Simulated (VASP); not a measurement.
# CdMo (Pm-3m) in VASP: single point with PBE

Aim: the single point of CdMo with PBE.

Everything below comes from runs of VASP 6.6.1. Logs are shortened: lines on timing, memory, paths and dates and some standing lists are left out, and cuts for length are marked.

### Step 1. The cell of the first run

Symmetry: Pm-3m, No. 221, cubic system. The conventional cell has a = 3.283 Å, b = 3.283 Å, c = 3.283 Å, α = 90.00°, β = 90.00°, γ = 90.00°. Within 3.7 Å of Cd (site symmetry m-3m) lie 8 Mo at 2.84 Å and 6 Cd at 3.28 Å. Mo (site symmetry m-3m) has 8 Cd at 2.84 Å and 6 Mo at 3.28 Å within 3.7 Å.

### Step 2. Single point, PBE

INCAR reads:

```
SYSTEM = CdMo
PREC = Accurate
ENCUT = 500
EDIFF = 1E-6
ISMEAR = 0
SIGMA = 0.1
LREAL = .FALSE.
LASPH = .TRUE.
NELM = 120
ALGO = Normal
ISIF = 2
LWAVE = .FALSE.
LCHARG = .FALSE.
GGA = PE
NBANDS = 20
GGA_COMPAT = .FALSE.
```

KPOINTS reads:

```
Automatic mesh
0
G
  6 6 6
  0 0 0
```

POSCAR reads:

```
CdMo
1.0
    3.2831460076      0.0000000000      0.0000000000
    0.0000000000      3.2831460076      0.0000000000
    0.0000000000      0.0000000000      3.2831460076
Cd Mo
1 1
Direct
    0.5000000000      0.5000000000      0.5000000000
    0.0000000000      0.0000000000      0.0000000000
```

Potentials or basis: VASP PAW PBE potentials, release 64 (Cd, Mo_sv).

Run with:

```
$ cat potpaw_PBE.64/Cd/POTCAR potpaw_PBE.64/Mo_sv/POTCAR > POTCAR
$ mpirun -np 1 vasp_std > vasp.out
```

OUTCAR:

```text
SYSTEM = CdMo
   PREC = Accurate
   ENCUT = 500
   EDIFF = 1E-6
   ISMEAR = 0
   LREAL = .FALSE.
   LASPH = .TRUE.
   NELM = 120
   ISIF = 2
   GGA = PE

 ion  position               nearest neighbor table
   1  0.500  0.500  0.500-   2 2.84   2 2.84   2 2.84   2 2.84   2 2.84   2 2.84   2 2.84   2 2.84

   2  0.000  0.000  0.000-   1 2.84   1 2.84   1 2.84   1 2.84   1 2.84   1 2.84   1 2.84   1 2.84

  LATTYP: Found a simple cubic cell.
 ALAT       =     3.2831460076

  Lattice vectors:

 A1 = (   3.2831460076,   0.0000000000,   0.0000000000)
 A2 = (   0.0000000000,   3.2831460076,   0.0000000000)
 A3 = (   0.0000000000,   0.0000000000,   3.2831460076)

Analysis of symmetry for initial positions (statically):
=====================================================================
 Subroutine PRICEL returns:
 Original cell was already a primitive cell.

 Routine SETGRP: Setting up the symmetry group for a
 simple cubic supercell.

 Subroutine GETGRP returns: Found 48 space group operations
 (whereof 48 operations were pure point group operations)
 out of a pool of 48 trial point group operations.

The static configuration has the point symmetry O_h .

Analysis of symmetry for dynamics (positions and initial velocities):
=====================================================================
 Subroutine PRICEL returns:
 Original cell was already a primitive cell.

 Routine SETGRP: Setting up the symmetry group for a
 simple cubic supercell.

 Subroutine GETGRP returns: Found 48 space group operations
 (whereof 48 operations were pure point group operations)
 out of a pool of 48 trial point group operations.

The dynamic configuration has the point symmetry O_h .

 Subroutine INISYM returns: Found 48 space group operations
 (whereof 48 operations are pure point group operations),
 and found     1 'primitive' translations

----------------------------------------------------------------------------------------

                                     Primitive cell

  volume of cell :      35.3892

  direct lattice vectors                    reciprocal lattice vectors
     3.283146008  0.000000000  0.000000000     0.304585906  0.000000000  0.000000000
     0.000000000  3.283146008  0.000000000     0.000000000  0.304585906  0.000000000
     0.000000000  0.000000000  3.283146008     0.000000000  0.000000000  0.304585906

  length of vectors
     3.283146008  3.283146008  3.283146008     0.304585906  0.304585906  0.304585906

[... 73 lines left out ...]
   ENCUT  =  500.0 eV  36.75 Ry    6.06 a.u.   5.99  5.99  5.99*2*pi/ulx,y,z
   NELM   =    120;   NELMIN=  2; NELMDL= -5     # of ELM steps
   EDIFF  = 0.1E-05   stopping-criterion for ELM
   LREAL  =      F    real-space projection
   EDIFFG = 0.1E-04   stopping-criterion for IOM
   NSW    =      0    number of steps for IOM
   IBRION =     -1    ionic relax: 0-MD 1-quasi-New 2-CG
   NFREE  =      0    steps in history (QN), initial steepest desc. (CG)
   ISIF   =      2    stress and relaxation
   ISYM   =      2    0-nonsym 1-usesym 2-fastsym
   POTIM  = 0.5000    time-step for ionic-motion
   TEBEG  =    0.0;   TEEND  =   0.0 temperature during run
   PSTRESS=    0.0 pullay stress
   NELECT =      26.0000    total number of electrons
   NUPDOWN=      -1.0000    fix difference up-down
   EMIN   =  10.00;   EMAX   =-10.00  energy-range for DOS
   EFERMI =   0.00;   METHOD = LEGACY
   ISMEAR =     0;   SIGMA  =   0.10  broadening in eV -4-tet -1-fermi 0-gaus
   EFERMI_NEDOS =   21; number of points for ismear=-14 and -15
   IALGO  =     38    algorithm
   IMIX   =      4    mixing-type and parameters
     AMIX     =   0.40;   BMIX     =  1.00
     AMIX_MAG =   1.60;   BMIX_MAG =  1.00
  volume/ion in A,a.u.               =      17.69       119.41
  Fermi-wavevector in a.u.,A,eV,Ry     =   1.477211  2.791523 29.689969  2.182151
  Thomas-Fermi vector in A             =   2.591643
   LORBIT       =      0    0 simple, 1 ext, 2 COOP (PROOUT), +10 PAW based schemes
   GGA     = PE    functional components
   LHFCALC =     F    Hartree Fock is set to
   AEXX    =    0.0000 exact exchange contribution
   IVDW    =     0    specifies the selected vdW correction
   LEPSILON=     F    determine dielectric tensor
   LRPA    =     F    only Hartree local field effects (RPA)
 non-spin polarized calculation
 Gauss-broadening in eV      SIGMA  =   0.10
  energy-cutoff  :      500.00
  volume of cell :       35.39
 maximum number of plane-waves:       922
 NGX is ok and might be reduce to    24

 number of electron      25.9999989 magnetization

 Free energy of the ion-electron system (eV)
  ---------------------------------------------------
  ext. energy  EPLUGINS =         0.00000000
  ---------------------------------------------------
  free energy    TOTEN  =        -9.97988008 eV

  energy without entropy =       -9.97063857  energy(sigma->0) =       -9.97525933

 E-fermi :   6.9938     XC(G=0): -12.4286

 val. band max:        6.9317126891   @ k =   0.3333   0.1667   0.0000
 cond. band min:       7.0140788620   @ k =   0.1667   0.1667   0.0000
 fundamental gap:      0.0823661729
 Fermi energy:         6.9938244840

 k-point     1 :       0.0000    0.0000    0.0000
  band No.  band energies     occupation
      1     -53.8482      2.00000
      2     -27.8457      2.00000
      3     -27.8457      2.00000
      4     -27.8457      2.00000
      5      -2.0728      2.00000
      6      -2.0728      2.00000
[... 449 lines left out ...]
     19      15.7827      0.00000
     20      15.7827      0.00000

------------------------ aborting loop because EDIFF is reached ----------------------------------------

  FORCE on cell =-STRESS in cart. coord.  units (eV):
  Direction    XX          YY          ZZ          XY          YZ          ZX
  --------------------------------------------------------------------------------------
  -------------------------------------------------------------------------------------
  Total        0.1989927      0.1989927      0.1989927      0.0000000      0.0000000     -0.0000000
  in kB        9.0090125      9.0090125      9.0090125      0.0000000      0.0000000     -0.0000000
  external PRESSURE =       9.0090125 kB  Pullay stress =       0.0000000 kB

 VOLUME and BASIS-vectors are now :
 -----------------------------------------------------------------------------
  energy-cutoff  :      500.00
  volume of cell :       35.39
      direct lattice vectors                 reciprocal lattice vectors
     3.283146008  0.000000000  0.000000000     0.304585906  0.000000000  0.000000000
     0.000000000  3.283146008  0.000000000     0.000000000  0.304585906  0.000000000
     0.000000000  0.000000000  3.283146008     0.000000000  0.000000000  0.304585906

 POSITION                                       TOTAL-FORCE (eV/Angst)
 -----------------------------------------------------------------------------------
      1.64157      1.64157      1.64157         0.000000      0.000000      0.000000
      0.00000      0.00000      0.00000         0.000000      0.000000      0.000000
 -----------------------------------------------------------------------------------
    total drift:                                0.000000      0.000000     -0.000000

  FREE ENERGIE OF THE ION-ELECTRON SYSTEM (eV)
  ---------------------------------------------------
  free  energy   TOTEN  =        -9.9798800842 eV

  energy  without entropy=       -9.9706385740  energy(sigma->0) =       -9.97525933
```

OSZICAR:

```text
N       E                     dE             d eps       ncg     rms          rms(c)
DAV:   1     0.212478602819E+03    0.21248E+03   -0.14309E+04   800   0.129E+03
DAV:   2    -0.570668529946E+01   -0.21819E+03   -0.21221E+03   868   0.380E+02
DAV:   3    -0.106501946867E+02   -0.49435E+01   -0.49134E+01   916   0.617E+01
DAV:   4    -0.106662157381E+02   -0.16021E-01   -0.16016E-01   848   0.360E+00
DAV:   5    -0.106662927375E+02   -0.76999E-04   -0.76999E-04   912   0.248E-01    0.103E+01
DAV:   6    -0.100321738636E+02    0.63412E+00   -0.16628E+00   868   0.115E+01    0.440E+00
DAV:   7    -0.998728774230E+01    0.44886E-01   -0.90718E-02   856   0.292E+00    0.257E+00
DAV:   8    -0.998004360464E+01    0.72441E-02   -0.10589E-02   836   0.102E+00    0.330E-01
DAV:   9    -0.997983552307E+01    0.20808E-03   -0.87835E-04   852   0.282E-01    0.681E-02
DAV:  10    -0.997987333635E+01   -0.37813E-04   -0.21849E-05   872   0.485E-02    0.266E-02
DAV:  11    -0.997988014605E+01   -0.68097E-05   -0.37095E-06   832   0.198E-02    0.192E-03
DAV:  12    -0.997988008416E+01    0.61885E-07   -0.90691E-08   424   0.273E-03
   1 F= -.99798801E+01 E0= -.99752593E+01  d E =-.924151E-02
```

Wall time 10 s (1 thread of Intel Xeon 8481C, shared host); peak memory 0.14 GiB.

Results:

```
Free energy            : -9.9799 eV
Pressure               : 0.9 GPa
Band gap on the k mesh : zero (bands 13 and 14 overlap by 2.86 eV)
```

Levels at points of the mesh, in eV from the Fermi level:
```
           k point  band 11  band 12  band 13  band 14  band 15  band 16
(0.00, 0.00, 0.00)    -1.51    -1.51     1.34     1.34     1.34     6.30
(0.50, 0.00, 0.00)    -3.89    -1.81    -0.60    -0.60     1.12     2.76
(0.50, 0.50, 0.00)    -1.00    -0.38    -0.38     0.69     0.69     2.18
(0.50, 0.50, 0.50)    -3.12    -3.12     2.26     2.26     2.70     6.07
```

The gap in the log of VASP goes by the Fermi energy; the results here count the filled bands.